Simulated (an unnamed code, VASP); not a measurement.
Two plane-wave programs on Fe

```
CELL_PARAMETERS angstrom
-1.43900 1.43900 1.43900
1.43900 -1.43900 1.43900
1.43900 1.43900 -1.43900
ATOMIC_POSITIONS crystal
Fe 0.00000 0.00000 0.00000
```

Alike in both runs: task electric field gradients; functional PBEsol; k mesh 20 × 20 × 20; occupations fermi-dirac, width 0.05 eV; collinear spin.

|  | VASP | unnamed code |
| --- | --- | --- |
| version | VASP 6.6.1 | unnamed code |
| potentials or method | VASP PAW PBE potentials, release 64 (Fe) | PAW with the unnamed code's default frozen-core files, scalar-relativistic |
| plane-wave cutoff (eV) | 520 | 420 |
| valence electrons in the cell | 8 | 16 |

```tsv
	VASP	unnamed code	unnamed code less VASP
pressure (GPa)	-16.6	-17.0	-0.32
net moment per atom (μB)	2.27	2.25	-0.020
size of the moment on the site where the two differ most (μB)	2.27	2.30	+0.027
```

VASP's potentials were made for PBE, not for PBEsol. Site moments also hang on the region over which each program counts them. VASP's potentials hold 8 valence electrons a cell and the unnamed code's 16, so a difference there can come from the potentials and not from the codes.
